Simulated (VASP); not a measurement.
# Si3Ge (R3m) in VASP: settings compared

Si3Ge is run at these levels: PBE, r2SCAN; tasks: single point.

Everything below comes from runs of VASP 6.6.1. Logs are shortened: lines on timing, memory, paths and dates and some standing lists are left out, and cuts for length are marked.

### 1 The cell of the first run

It takes space group R3m (No. 160, trigonal). Conventional cell: a = 3.990 Å, b = 3.990 Å, c = 19.535 Å, α = 90.00°, β = 90.00°, γ = 120.00°. Si (site symmetry 3m) has 3 Si at 2.43 Å and 1 Ge at 2.47 Å within 3.2 Å. Si (site symmetry 3m) has 1 Si at 2.41 Å and 3 Ge at 2.45 Å within 3.2 Å. Within 3.2 Å of Si (site symmetry 3m) lie 4 Si at 2.41 to 2.43 Å. Within 3.2 Å of Ge (site symmetry 3m) lie 4 Si at 2.45 to 2.47 Å.

### 2 Single point, PBE (volume changed by +6%)

Input file INCAR:

```
ALGO     = Normal         # electronic algorithm
EDIFF    = 1E-6           # SCF threshold, eV
ENCUT    = 520            # plane-wave cutoff, eV
GGA      = PE             # functional
ISIF     = 2              # what is computed and relaxed
ISMEAR   = 0              # smearing method
LASPH    = True           # aspherical terms in the spheres
LCHARG   = True           # write CHGCAR
LELF     = True           # ELF
LREAL    = False          # projectors in reciprocal space
LVHAR    = True         
LWAVE    = False          # write WAVECAR
NBANDS   = 21             # bands
NELM     = 100            # most SCF steps
PREC     = Accurate       # precision mode
SIGMA    = 0.01           # smearing width, eV
```

Input file KPOINTS:

```
k-points
0
Gamma
  6 6 6
```

Input file POSCAR:

```
Si3Ge
1.0
    1.9948657060      1.1517362524      6.5117901519
   -1.9948657060      1.1517362524      6.5117901519
    0.0000000000     -2.3034725047      6.5117901519
Si Ge
3 1
Direct
    1.0016055264      0.0016055264      0.0016055264
    0.4984313415      0.4984313415      0.4984313415
    0.3750055377      0.3750055377      0.3750055377
    0.8749575943      0.8749575943      0.8749575943
```

Potentials or basis: VASP PAW PBE potentials, release 64 (Si, Ge_d).

Launch:

```console
cat potpaw_PBE.64/Si/POTCAR potpaw_PBE.64/Ge_d/POTCAR > POTCAR
mpirun -np 1 vasp_std > vasp.out
```

OUTCAR:

```text
EDIFF = 1E-6
   ENCUT = 520
   GGA = PE
   ISIF = 2
   ISMEAR = 0
   LASPH = True
   LREAL = False
   NELM = 100
   PREC = Accurate

 ion  position               nearest neighbor table
   1  0.002  0.002  0.002-   3 2.43   3 2.43   3 2.43   4 2.47
   2  0.498  0.498  0.498-   3 2.41   4 2.45   4 2.45   4 2.45
   3  0.375  0.375  0.375-   2 2.41   1 2.43   1 2.43   1 2.43
   4  0.875  0.875  0.875-   2 2.45   2 2.45   2 2.45   1 2.47

  LATTYP: Found a trigonal (rhomboedric) cell.
 ALAT       =     6.9071988941
 COS(alpha) =     0.8331779703

  Lattice vectors:

 A1 = (   1.9948657060,   1.1517362524,   6.5117901519)
 A2 = (  -1.9948657060,   1.1517362524,   6.5117901519)
 A3 = (   0.0000000000,  -2.3034725047,   6.5117901519)

Analysis of symmetry for initial positions (statically):
=====================================================================
 Subroutine PRICEL returns:
 Original cell was already a primitive cell.

 Routine SETGRP: Setting up the symmetry group for a
 trigonal (rhombohedral) supercell.

 Subroutine GETGRP returns: Found  6 space group operations
 (whereof  6 operations were pure point group operations)
 out of a pool of 12 trial point group operations.

The static configuration has the point symmetry C_3v.

Analysis of symmetry for dynamics (positions and initial velocities):
=====================================================================
 Subroutine PRICEL returns:
 Original cell was already a primitive cell.

 Routine SETGRP: Setting up the symmetry group for a
 trigonal (rhombohedral) supercell.

 Subroutine GETGRP returns: Found  6 space group operations
 (whereof  6 operations were pure point group operations)
 out of a pool of 12 trial point group operations.

The dynamic configuration has the point symmetry C_3v.

 Subroutine INISYM returns: Found  6 space group operations
 (whereof  6 operations are pure point group operations),
 and found     1 'primitive' translations

----------------------------------------------------------------------------------------

                                     Primitive cell

  volume of cell :      89.7673

  direct lattice vectors                    reciprocal lattice vectors
     1.994865706  1.151736252  6.511790152     0.250643439  0.144709057  0.051189201
    -1.994865706  1.151736252  6.511790152    -0.250643439  0.144709057  0.051189201
     0.000000000 -2.303472505  6.511790152     0.000000000 -0.289418113  0.051189201

  length of vectors
     6.907198894  6.907198894  6.907198894     0.293910154  0.293910154  0.293910154

  position of ions in fractional coordinates (direct lattice)
     0.001605526  0.001605526  0.001605526
     0.498431342  0.498431342  0.498431342
     0.375005538  0.375005538  0.375005538
     0.874957594  0.874957594  0.874957594

  ion indices of the primitive-cell ions
   primitive index   ion index
                 1           1
                 2           2
                 3           3
                 4           4

----------------------------------------------------------------------------------------

 KPOINTS: k-points

Automatic generation of k-mesh.
 Grid dimensions read from file:
 generate k-points for:    6    6    6

 Generating k-lattice:

  Cartesian coordinates                     Fractional coordinates (reciprocal lattice)
     0.041773906  0.024118176  0.008531533     0.166666667 -0.000000000  0.000000000
    -0.041773906  0.024118176  0.008531533    -0.000000000  0.166666667  0.000000000
     0.000000000 -0.048236352  0.008531533    -0.000000000 -0.000000000  0.166666667

  Length of vectors
     0.048985026  0.048985026  0.048985026

  Shift w.r.t. Gamma in fractional coordinates (k-lattice)
     0.000000000  0.000000000  0.000000000

 Subroutine IBZKPT returns following result:
 ===========================================

 Found     32 irreducible k-points:

 Following reciprocal coordinates:
            Coordinates               Weight
  0.000000  0.000000  0.000000      1.000000
  0.166667  0.000000  0.000000      6.000000
  0.333333  0.000000  0.000000      6.000000
  0.500000  0.000000  0.000000      3.000000
  0.166667  0.166667  0.000000      6.000000
  0.333333  0.166667  0.000000     12.000000
[... 16 lines left out ...]
  0.500000  0.500000  0.166667      6.000000
 -0.333333  0.500000  0.166667     12.000000
 [... further k-points ...]
   k-points           NKPTS =     32   k-points in BZ     NKDIM =     32   number of bands    NBANDS=     21
   number of dos      NEDOS =    301   number of ions     NIONS =      4
   total plane-waves  NPLWV = 157464
   dimension x,y,z NGX =    54 NGY =   54 NGZ =   54
   dimension x,y,z NGXF=   108 NGYF=  108 NGZF=  108
   ions per type =               3   1
   NGX,Y,Z   is equivalent  to a cutoff of  13.00, 13.00, 13.00 a.u.
   NGXF,Y,Z  is equivalent  to a cutoff of  25.99, 25.99, 25.99 a.u.
 SYSTEM =  unknown system
   PREC   = accura    normal or accurate (medium, high low for compatibility)
   ISTART =      0    job   : 0-new  1-cont  2-samecut
   ICHARG =      2    charge: 1-file 2-atom 10-const
   ISPIN  =      1    spin polarized calculation?
   LNONCOLLINEAR =      F non collinear calculations
   LSORBIT =      F    spin-orbit coupling
   LASPH  =      T    aspherical Exc in radial PAW
   ENCUT  =  520.0 eV  38.22 Ry    6.18 a.u.  12.84 12.84 12.84*2*pi/ulx,y,z
   NELM   =    100;   NELMIN=  2; NELMDL= -5     # of ELM steps
   EDIFF  = 0.1E-05   stopping-criterion for ELM
   LREAL  =      F    real-space projection
   EDIFFG = 0.1E-04   stopping-criterion for IOM
   NSW    =      0    number of steps for IOM
   IBRION =     -1    ionic relax: 0-MD 1-quasi-New 2-CG
   NFREE  =      0    steps in history (QN), initial steepest desc. (CG)
   ISIF   =      2    stress and relaxation
   ISYM   =      2    0-nonsym 1-usesym 2-fastsym
   POTIM  = 0.5000    time-step for ionic-motion
   TEBEG  =    0.0;   TEEND  =   0.0 temperature during run
   PSTRESS=    0.0 pullay stress
   NELECT =      26.0000    total number of electrons
   NUPDOWN=      -1.0000    fix difference up-down
   EMIN   =  10.00;   EMAX   =-10.00  energy-range for DOS
   EFERMI =   0.00;   METHOD = LEGACY
   ISMEAR =     0;   SIGMA  =   0.01  broadening in eV -4-tet -1-fermi 0-gaus
   EFERMI_NEDOS =   21; number of points for ismear=-14 and -15
   IALGO  =     38    algorithm
   IMIX   =      4    mixing-type and parameters
     AMIX     =   0.40;   BMIX     =  1.00
     AMIX_MAG =   1.60;   BMIX_MAG =  1.00
  volume/ion in A,a.u.               =      22.44       151.44
  Fermi-wavevector in a.u.,A,eV,Ry     =   1.083161  2.046878 15.962880  1.173239
  Thomas-Fermi vector in A             =   2.219221
   LORBIT       =      0    0 simple, 1 ext, 2 COOP (PROOUT), +10 PAW based schemes
   GGA     = PE    functional components
   LHFCALC =     F    Hartree Fock is set to
   AEXX    =    0.0000 exact exchange contribution
   IVDW    =     0    specifies the selected vdW correction
   LEPSILON=     F    determine dielectric tensor
   LRPA    =     F    only Hartree local field effects (RPA)
 non-spin polarized calculation
 Gauss-broadening in eV      SIGMA  =   0.01
  energy-cutoff  :      520.00
  volume of cell :       89.77
 maximum number of plane-waves:      2445
 NGX is ok and might be reduce to    54
   NGX = 25   NGY = 25   NGZ = 25

 number of electron      25.9999997 magnetization

 Free energy of the ion-electron system (eV)
  ---------------------------------------------------
  ext. energy  EPLUGINS =         0.00000000
  ---------------------------------------------------
  free energy    TOTEN  =       -20.63426392 eV

  energy without entropy =      -20.63426392  energy(sigma->0) =      -20.63426392

 E-fermi :   4.9506     XC(G=0):  -9.2159

 val. band max:        4.8377729372   @ k =   0.0000   0.0000   0.0000
 cond. band min:       5.4785897395   @ k =   0.5000   0.5000   0.0000
 fundamental gap:      0.6408168024
 Fermi energy:         4.9505978822

 k-point     1 :       0.0000    0.0000    0.0000
  band No.  band energies     occupation
      1     -19.3517      2.00000
      2     -19.3472      2.00000
      3     -19.3472      2.00000
      4     -19.3276      2.00000
      5     -19.3276      2.00000
      6      -6.8223      2.00000
[... 13 lines left out ...]
     20       8.2751      0.00000
     21      12.0502      0.00000

 k-point     2 :       0.1667    0.0000    0.0000
  band No.  band energies     occupation
      1     -19.3510      2.00000
      2     -19.3475      2.00000
      3     -19.3461      2.00000
      4     -19.3280      2.00000
      5     -19.3270      2.00000
      6      -6.5202      2.00000
[... 13 lines left out ...]
     20       9.2199      0.00000
     21      11.5179      0.00000

 k-point     3 :       0.3333    0.0000    0.0000
  band No.  band energies     occupation
      1     -19.3510      2.00000
      2     -19.3466      2.00000
      3     -19.3442      2.00000
      4     -19.3287      2.00000
      5     -19.3257      2.00000
      6      -5.6481      2.00000
[... 13 lines left out ...]
     20      10.9920      0.00000
     21      11.2872      0.00000

 k-point     4 :       0.5000    0.0000    0.0000
  band No.  band energies     occupation
      1     -19.3515      2.00000
      2     -19.3458      2.00000
      3     -19.3434      2.00000
      4     -19.3291      2.00000
      5     -19.3248      2.00000
      6      -4.5521      2.00000
[... 13 lines left out ...]
     20      10.3462      0.00000
     21      10.8706      0.00000

 k-point     5 :       0.1667    0.1667    0.0000
  band No.  band energies     occupation
      1     -19.3510      2.00000
      2     -19.3475      2.00000
      3     -19.3461      2.00000
      4     -19.3280      2.00000
      5     -19.3270      2.00000
      6      -6.4950      2.00000
[... 13 lines left out ...]
     20       9.4027      0.00000
     21      10.9820      0.00000

 k-point     6 :       0.3333    0.1667    0.0000
  band No.  band energies     occupation
      1     -19.3501      2.00000
      2     -19.3477      2.00000
      3     -19.3446      2.00000
      4     -19.3284      2.00000
      5     -19.3263      2.00000
      6      -5.8847      2.00000
[... 13 lines left out ...]
     20       9.7262      0.00000
     21      11.7669      0.00000

 k-point     7 :       0.5000    0.1667    0.0000
  band No.  band energies     occupation
      1     -19.3500      2.00000
      2     -19.3465      2.00000
      3     -19.3439      2.00000
      4     -19.3285      2.00000
      5     -19.3256      2.00000
      6      -4.7810      2.00000
[... 13 lines left out ...]
     20      10.8951      0.00000
     21      11.5811      0.00000
[... 291 lines left out ...]
      1     -19.3501      2.00000
      2     -19.3477      2.00000
      3     -19.3446      2.00000
      4     -19.3284      2.00000
      5     -19.3263      2.00000
      6      -5.6603      2.00000
[... 13 lines left out ...]
     20       9.7639      0.00000
     21      11.4943      0.00000

 k-point    21 :      -0.3333    0.3333    0.1667
  band No.  band energies     occupation
      1     -19.3500      2.00000
      2     -19.3465      2.00000
      3     -19.3439      2.00000
      4     -19.3285      2.00000
      5     -19.3256      2.00000
      6      -4.5657      2.00000
[... 13 lines left out ...]
     20      10.8311      0.00000
     21      12.0628      0.00000

 k-point    22 :      -0.1667    0.3333    0.1667
  band No.  band energies     occupation
      1     -19.3500      2.00000
      2     -19.3465      2.00000
      3     -19.3439      2.00000
      4     -19.3285      2.00000
      5     -19.3256      2.00000
      6      -4.9436      2.00000
[... 13 lines left out ...]
     20      11.2206      0.00000
     21      11.6473      0.00000

 k-point    23 :       0.5000    0.5000    0.1667
  band No.  band energies     occupation
      1     -19.3510      2.00000
      2     -19.3466      2.00000
      3     -19.3442      2.00000
      4     -19.3287      2.00000
      5     -19.3257      2.00000
      6      -5.3484      2.00000
[... 13 lines left out ...]
     20      11.8714      0.00000
     21      12.1054      0.00000

 k-point    24 :      -0.3333    0.5000    0.1667
  band No.  band energies     occupation
      1     -19.3500      2.00000
      2     -19.3465      2.00000
      3     -19.3439      2.00000
      4     -19.3285      2.00000
      5     -19.3256      2.00000
      6      -4.6460      2.00000
[... 13 lines left out ...]
     20      11.7515      0.00000
     21      12.0467      0.00000

 [... further k-points ...]

------------------------ aborting loop because EDIFF is reached ----------------------------------------

  FORCE on cell =-STRESS in cart. coord.  units (eV):
  Direction    XX          YY          ZZ          XY          YZ          ZX
  --------------------------------------------------------------------------------------
  -------------------------------------------------------------------------------------
  Total       -2.3389533     -2.3389533     -2.4153401      0.0000000     -0.0000000      0.0000000
  in kB      -41.7458954    -41.7458954    -43.1092560      0.0000000     -0.0000000      0.0000000
  external PRESSURE =     -42.2003489 kB  Pullay stress =       0.0000000 kB

 VOLUME and BASIS-vectors are now :
 -----------------------------------------------------------------------------
  energy-cutoff  :      520.00
  volume of cell :       89.77
      direct lattice vectors                 reciprocal lattice vectors
     1.994865706  1.151736252  6.511790152     0.250643439  0.144709057  0.051189201
    -1.994865706  1.151736252  6.511790152    -0.250643439  0.144709057  0.051189201
     0.000000000 -2.303472505  6.511790152     0.000000000 -0.289418113  0.051189201

 POSITION                                       TOTAL-FORCE (eV/Angst)
 -----------------------------------------------------------------------------------
      0.00000      0.00000      0.03136         0.000000      0.000000      0.014811
      0.00000      0.00000      9.73704         0.000000     -0.000000     -0.006566
      0.00000      0.00000      7.32587         0.000000      0.000000      0.023706
      0.00000      0.00000     17.09262         0.000000     -0.000000     -0.031951
 -----------------------------------------------------------------------------------
    total drift:                                0.000000     -0.000000      0.000055

  FREE ENERGIE OF THE ION-ELECTRON SYSTEM (eV)
  ---------------------------------------------------
  free  energy   TOTEN  =       -20.6342639242 eV

  energy  without entropy=      -20.6342639242  energy(sigma->0) =      -20.63426392
```

It took 88 s on 1 thread of Intel Xeon 6975P-C (Granite Rapids), shared host; peak memory 0.39 GiB.

What came out:

| Item | Value |
| --- | --- |
| Free energy | -20.6343 eV |
| Pressure | -4.2 GPa |
| Largest force | 0.032 eV/Å |
| Band gap on the k mesh | 0.64 eV, indirect (least direct gap 0.84 eV) |

Forces on the atoms (eV/Å):
```
Si   0.000  0.000  0.015
Si   0.000  0.000 -0.007
Si   0.000  0.000  0.024
Ge   0.000  0.000 -0.032
```

Levels at points of the mesh, in eV from the valence-band top:
```tsv
k point	band 11	band 12	band 13	band 14	band 15	band 16
(0.00, 0.00, 0.00)	-0.04	0.00	0.00	0.84	1.64	2.45
(0.50, 0.00, 0.00)	-3.30	-2.23	-1.99	1.35	1.72	4.20
(0.50, 0.50, 0.00)	-2.71	-1.20	-1.19	0.64	0.84	1.09
(0.50, 0.50, 0.50)	-0.94	-0.59	-0.59	1.34	1.42	3.21
```

### 3 Single point, r2SCAN (volume changed by -6%)

Input file POSCAR:

```
Si3Ge
1.0
    1.9029956465      1.0986950488      6.2115237961
   -1.9029956465      1.0986950488      6.2115237961
    0.0000000000     -2.1973900976      6.2115237961
Si Ge
3 1
Direct
    1.0013363433      0.0013363433      0.0013363433
    0.4987055951      0.4987055951      0.4987055951
    0.3750071689      0.3750071689      0.3750071689
    0.8749508926      0.8749508926      0.8749508926
```

Input file INCAR.step1:

```
PREC = Accurate
ENCUT = 520
ISMEAR = 0
SIGMA = 0.01
LREAL = False
LASPH = True
NELM = 60
NBANDS = 21
GGA = PE
ALGO = Normal
EDIFF = 1E-4
LWAVE = True
LCHARG = False
```

Input file INCAR.step2:

```
PREC = Accurate
ENCUT = 520
EDIFF = 1E-6
ISMEAR = 0
SIGMA = 0.01
LREAL = False
LASPH = True
NELM = 60
ALGO = Normal
ISIF = 2
LWAVE = False
LCHARG = False
METAGGA = R2SCAN
LMIXTAU = True
NBANDS = 21
ISTART = 1
```

Input file KPOINTS:

```
Automatic mesh
0
Gamma
  6 6 6
```

Potentials or basis: VASP PAW PBE potentials, release 64 (Si, Ge_d).

Launch:

```console
cat potpaw_PBE.64/Si/POTCAR potpaw_PBE.64/Ge_d/POTCAR > POTCAR
cp INCAR.step1 INCAR
mpirun -np 1 vasp_std > vasp.out
cp INCAR.step2 INCAR
mpirun -np 1 vasp_std > vasp.out
```

It took 4.9 min on 1 thread of Intel Xeon 6975P-C (Granite Rapids), shared host; peak memory 0.39 GiB.

It converged, with:

| Quantity | Value |
| --- | --- |
| Free energy | -40.0446 eV |
| Pressure | 6.3 GPa |
| Largest force | 0.033 eV/Å |
| Band gap on the k mesh | 0.69 eV, indirect (least direct gap 1.69 eV) |

Forces in eV/Å, atoms in the order of the input:
```
Si   0.000  0.000  0.016
Si   0.000  0.000 -0.003
Si   0.000  0.000 -0.033
Ge   0.000  0.000  0.020
```

Stress tensor (GPa, compression positive):
```
6.38 0.00 0.00
0.00 6.38 0.00
0.00 0.00 6.13
```

Levels at points of the mesh, in eV from the valence-band top:
| k point | band 9 | band 10 | band 11 | band 12 | band 13 | band 14 | band 15 | band 16 | band 17 | band 18 |
| --- | --- | --- | --- | --- | --- | --- | --- | --- | --- | --- |
| (0.00, 0.00, 0.00) | -1.45 | -1.45 | -0.03 | 0.00 | 0.00 | 1.69 | 2.70 | 2.70 | 2.79 | 3.67 |
| (0.50, 0.00, 0.00) | -6.91 | -4.01 | -3.93 | -2.64 | -2.47 | 1.46 | 1.91 | 4.73 | 5.07 | 6.17 |
| (0.50, 0.50, 0.00) | -7.69 | -3.29 | -3.28 | -1.42 | -1.42 | 0.69 | 0.88 | 1.81 | 3.64 | 3.69 |
| (0.50, 0.50, 0.50) | -4.21 | -1.08 | -1.08 | -0.75 | -0.75 | 2.20 | 2.29 | 3.57 | 3.57 | 4.04 |

Caveat: the PAW data sets were made with another functional, which shifts forces and pressure a little.

[end of part 1 of 2]
